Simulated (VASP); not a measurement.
# VN2 (I4/mcm) in VASP: notebook, part 2 of 3

VASP 6.6.1.

### 3 Single point, PBE (7.45 Å³/atom)

This run uses another cell than the first one, of 7.45 Å³/atom.

Input file INCAR:

```
PREC     = Accurate       # precision mode
ENCUT    = 520            # plane-wave cutoff, eV
EDIFF    = 1E-7           # SCF threshold, eV
ISMEAR   = 0              # smearing method
SIGMA    = 0.1            # smearing width, eV
LREAL    = False          # projectors in reciprocal space
LASPH    = True           # aspherical terms in the spheres
NELM     = 80             # most SCF steps
ALGO     = Normal         # electronic algorithm
ISIF     = 2              # what is computed and relaxed
LWAVE    = False          # write WAVECAR
LCHARG   = False          # write CHGCAR
GGA      = PE             # functional
NBANDS   = 32             # bands
```

Input file KPOINTS:

```
Automatic mesh
0
Gamma
  12 12 12
```

Input file POSCAR:

```
VN2
1.0
   -2.1335676913      2.1335676913      2.4546041369
    2.1335676913     -2.1335676913      2.4546041369
    2.1335676913      2.1335676913     -2.4546041369
V N
2 4
Direct
    0.2500000000      0.2500000000      0.0000000000
    0.7500000000      0.7500000000      0.0000000000
    0.1143182245      0.6143182245      0.7286364490
    0.6143182245      0.8856817755      0.5000000000
    0.8856817755      0.3856817755      0.2713635510
    0.3856817755      0.1143182245      0.5000000000
```

Potentials or basis: VASP PAW PBE potentials, release 64 (V_sv, N).

Command:

```bash
> cat potpaw_PBE.64/V_sv/POTCAR potpaw_PBE.64/N/POTCAR > POTCAR
> mpirun -np 1 vasp_std > vasp.out
```

OUTCAR:

```text
PREC = Accurate
   ENCUT = 520
   EDIFF = 1E-7
   ISMEAR = 0
   LREAL = False
   LASPH = True
   NELM = 80
   ISIF = 2
   GGA = PE

 ion  position               nearest neighbor table
   1  0.250  0.250  0.000-   5 2.11   3 2.11   6 2.11   6 2.11   4 2.11   4 2.11   3 2.11   5 2.11
                             2 2.45   2 2.45
   2  0.750  0.750  0.000-   5 2.11   3 2.11   4 2.11   4 2.11   6 2.11   6 2.11   5 2.11   3 2.11
                             1 2.45   1 2.45
   3  0.114  0.614  0.729-   5 1.38   1 2.11   2 2.11   2 2.11   1 2.11
   4  0.614  0.886  0.500-   6 1.38   2 2.11   1 2.11   2 2.11   1 2.11
   5  0.886  0.386  0.271-   3 1.38   2 2.11   1 2.11   2 2.11   1 2.11
   6  0.386  0.114  0.500-   4 1.38   1 2.11   2 2.11   1 2.11   2 2.11

  LATTYP: Found a body centered tetragonal cell.
 ALAT       =     4.2671353826
 C/A-ratio  =     1.1504693040

  Lattice vectors:

 A1 = (  -2.1335676913,   2.1335676913,   2.4546041369)
 A2 = (   2.1335676913,  -2.1335676913,   2.4546041369)
 A3 = (   2.1335676913,   2.1335676913,  -2.4546041369)

Analysis of symmetry for initial positions (statically):
=====================================================================
 Subroutine PRICEL returns:
 Original cell was already a primitive cell.

 Routine SETGRP: Setting up the symmetry group for a
 body centered tetragonal supercell.

 Subroutine GETGRP returns: Found 16 space group operations
 (whereof  8 operations were pure point group operations)
 out of a pool of 16 trial point group operations.

The static configuration has the point symmetry C_4h.
 The point group associated with its full space group is D_4h.

Analysis of symmetry for dynamics (positions and initial velocities):
=====================================================================
 Subroutine PRICEL returns:
 Original cell was already a primitive cell.

 Routine SETGRP: Setting up the symmetry group for a
 body centered tetragonal supercell.

 Subroutine GETGRP returns: Found 16 space group operations
 (whereof  8 operations were pure point group operations)
 out of a pool of 16 trial point group operations.

The dynamic configuration has the point symmetry C_4h.
 The point group associated with its full space group is D_4h.

 Subroutine INISYM returns: Found 16 space group operations
 (whereof  8 operations are pure point group operations),
 and found     1 'primitive' translations

----------------------------------------------------------------------------------------

                                     Primitive cell

  volume of cell :      44.6945

  direct lattice vectors                    reciprocal lattice vectors
    -2.133567691  2.133567691  2.454604137     0.000000000  0.234349255  0.203698834
     2.133567691 -2.133567691  2.454604137     0.234349255  0.000000000  0.203698834
     2.133567691  2.133567691 -2.454604137     0.234349255  0.234349255  0.000000000

  length of vectors
     3.889640556  3.889640556  3.889640556     0.310504088  0.310504088  0.331419895

  position of ions in fractional coordinates (direct lattice)
     0.250000000  0.250000000  0.000000000
     0.750000000  0.750000000  0.000000000
     0.114318225  0.614318225  0.728636449
     0.614318225  0.885681775  0.500000000
[... 34 lines left out ...]
 ===========================================

 Found    163 irreducible k-points:

 Following reciprocal coordinates:
            Coordinates               Weight
  0.000000  0.000000  0.000000      1.000000
  0.083333  0.000000  0.000000      8.000000
  0.166667  0.000000 -0.000000      8.000000
  0.250000  0.000000  0.000000      8.000000
  0.333333  0.000000  0.000000      8.000000
  0.416667  0.000000  0.000000      8.000000
[... 16 lines left out ...]
  0.500000  0.166667  0.000000     16.000000
 -0.416667  0.166667  0.000000     16.000000
 [... further k-points ...]
   k-points           NKPTS =    163   k-points in BZ     NKDIM =    163   number of bands    NBANDS=     32
   number of dos      NEDOS =    301   number of ions     NIONS =      6
   total plane-waves  NPLWV =  27000
   dimension x,y,z NGX =    30 NGY =   30 NGZ =   30
   dimension x,y,z NGXF=    60 NGYF=   60 NGZF=   60
   ions per type =               2   4
   NGX,Y,Z   is equivalent  to a cutoff of  12.82, 12.82, 12.82 a.u.
   NGXF,Y,Z  is equivalent  to a cutoff of  25.64, 25.64, 25.64 a.u.
 SYSTEM =  unknown system
   PREC   = accura    normal or accurate (medium, high low for compatibility)
   ISTART =      0    job   : 0-new  1-cont  2-samecut
   ICHARG =      2    charge: 1-file 2-atom 10-const
   ISPIN  =      1    spin polarized calculation?
   LNONCOLLINEAR =      F non collinear calculations
   LSORBIT =      F    spin-orbit coupling
   LASPH  =      T    aspherical Exc in radial PAW
   ENCUT  =  520.0 eV  38.22 Ry    6.18 a.u.   7.23  7.23  7.23*2*pi/ulx,y,z
   NELM   =     80;   NELMIN=  2; NELMDL= -5     # of ELM steps
   EDIFF  = 0.1E-06   stopping-criterion for ELM
   LREAL  =      F    real-space projection
   EDIFFG = 0.1E-05   stopping-criterion for IOM
   NSW    =      0    number of steps for IOM
   IBRION =     -1    ionic relax: 0-MD 1-quasi-New 2-CG
   NFREE  =      0    steps in history (QN), initial steepest desc. (CG)
   ISIF   =      2    stress and relaxation
   ISYM   =      2    0-nonsym 1-usesym 2-fastsym
   POTIM  = 0.5000    time-step for ionic-motion
   TEBEG  =    0.0;   TEEND  =   0.0 temperature during run
   PSTRESS=    0.0 pullay stress
   NELECT =      46.0000    total number of electrons
   NUPDOWN=      -1.0000    fix difference up-down
   EMIN   =  10.00;   EMAX   =-10.00  energy-range for DOS
   EFERMI =   0.00;   METHOD = LEGACY
   ISMEAR =     0;   SIGMA  =   0.10  broadening in eV -4-tet -1-fermi 0-gaus
   EFERMI_NEDOS =   21; number of points for ismear=-14 and -15
   IALGO  =     38    algorithm
   IMIX   =      4    mixing-type and parameters
     AMIX     =   0.40;   BMIX     =  1.00
     AMIX_MAG =   1.60;   BMIX_MAG =  1.00
  volume/ion in A,a.u.               =       7.45        50.27
  Fermi-wavevector in a.u.,A,eV,Ry     =   1.652885  3.123500 37.171515  2.732029
  Thomas-Fermi vector in A             =   2.741418
   LORBIT       =      0    0 simple, 1 ext, 2 COOP (PROOUT), +10 PAW based schemes
   GGA     = PE    functional components
   LHFCALC =     F    Hartree Fock is set to
   AEXX    =    0.0000 exact exchange contribution
   IVDW    =     0    specifies the selected vdW correction
   LEPSILON=     F    determine dielectric tensor
   LRPA    =     F    only Hartree local field effects (RPA)
 non-spin polarized calculation
 Gauss-broadening in eV      SIGMA  =   0.10
  energy-cutoff  :      520.00
  volume of cell :       44.69
 maximum number of plane-waves:      1220
 NGX is ok and might be reduce to    30
   NGX = 15   NGY = 15   NGZ = 15

 number of electron      45.9999999 magnetization

 Free energy of the ion-electron system (eV)
  ---------------------------------------------------
  ext. energy  EPLUGINS =         0.00000000
  ---------------------------------------------------
  free energy    TOTEN  =       -53.30360689 eV

  energy without entropy =      -53.29176859  energy(sigma->0) =      -53.29768774

 E-fermi :  11.9602     XC(G=0): -13.8444

 val. band max:       11.9572492641   @ k =   0.3333   0.2500   0.0000
 cond. band min:      11.9622760817   @ k =  -0.4167   0.4167   0.0833
 fundamental gap:      0.0050268177
 Fermi energy:        11.9602302316

 k-point     1 :       0.0000    0.0000    0.0000
  band No.  band energies     occupation
      1     -53.6752      2.00000
      2     -53.4867      2.00000
      3     -27.8169      2.00000
      4     -27.5269      2.00000
      5     -27.5269      2.00000
      6     -27.5229      2.00000
[... 829 lines left out ...]
     31      15.0640      0.00000
     32      15.7841      0.00000

 [... further k-points ...]
[... 5 lines left out ...]
  --------------------------------------------------------------------------------------
  -------------------------------------------------------------------------------------
  Total        3.0397815      3.0397815      3.0221777      0.0000000      0.0000000      0.0000000
  in kB      108.9679163    108.9679163    108.3368686      0.0000000      0.0000000      0.0000000
  external PRESSURE =     108.7575671 kB  Pullay stress =       0.0000000 kB

 VOLUME and BASIS-vectors are now :
 -----------------------------------------------------------------------------
  energy-cutoff  :      520.00
  volume of cell :       44.69
      direct lattice vectors                 reciprocal lattice vectors
    -2.133567691  2.133567691  2.454604137     0.000000000  0.234349255  0.203698834
     2.133567691 -2.133567691  2.454604137     0.234349255  0.000000000  0.203698834
     2.133567691  2.133567691 -2.454604137     0.234349255  0.234349255  0.000000000

 POSITION                                       TOTAL-FORCE (eV/Angst)
 -----------------------------------------------------------------------------------
      0.00000      0.00000      1.22730        -0.000000      0.000000      0.000000
      0.00000      0.00000      3.68191        -0.000000     -0.000000      0.000000
      2.62138      0.48781      0.00000         0.030893      0.030893     -0.000000
      1.64576      0.48781      2.45460        -0.030893      0.030893      0.000000
     -0.48781      1.64576      2.45460        -0.030893     -0.030893     -0.000000
      0.48781      1.64576      0.00000         0.030893     -0.030893      0.000000
 -----------------------------------------------------------------------------------
    total drift:                                0.000000     -0.000000      0.000000

  FREE ENERGIE OF THE ION-ELECTRON SYSTEM (eV)
  ---------------------------------------------------
  free  energy   TOTEN  =       -53.3036068930 eV

  energy  without entropy=      -53.2917685859  energy(sigma->0) =      -53.29768774
```

Run time: 2.5 min. Hardware: 1 thread of Intel Xeon Platinum 8488C (Sapphire Rapids), shared host; peak memory 0.3 GiB.

What came out:

```
Free energy            : -53.3036 eV
Pressure               : 10.9 GPa
Largest force          : 0.044 eV/Å
Band gap on the k mesh : zero (bands 23 and 24 overlap by 0.41 eV)
```

Forces in eV/Å, atoms in the order of the input:
```
V    0.000  0.000  0.000
V    0.000  0.000  0.000
N    0.031  0.031  0.000
N   -0.031  0.031  0.000
N   -0.031 -0.031  0.000
N    0.031 -0.031  0.000
```

Levels at points of the mesh, in eV from the Fermi level:
```tsv
k point	band 21	band 22	band 23	band 24	band 25	band 26
(0.00, 0.00, 0.00)	-2.80	-2.68	-2.68	0.78	0.99	0.99
(0.50, 0.00, 0.00)	-3.27	-3.27	0.15	0.15	0.77	0.77
(0.50, 0.50, 0.00)	-2.90	-2.72	-1.41	0.01	0.87	1.14
(0.50, 0.50, 0.50)	-2.16	-0.30	-0.24	-0.12	-0.04	0.01
```

Caveat: the cell stands under pressure; the run has no spin polarisation. With open d or f shells a metallic result of PBE can be an artefact of self-interaction; +U or a hybrid may open a gap.

[end of part 2 of 3]
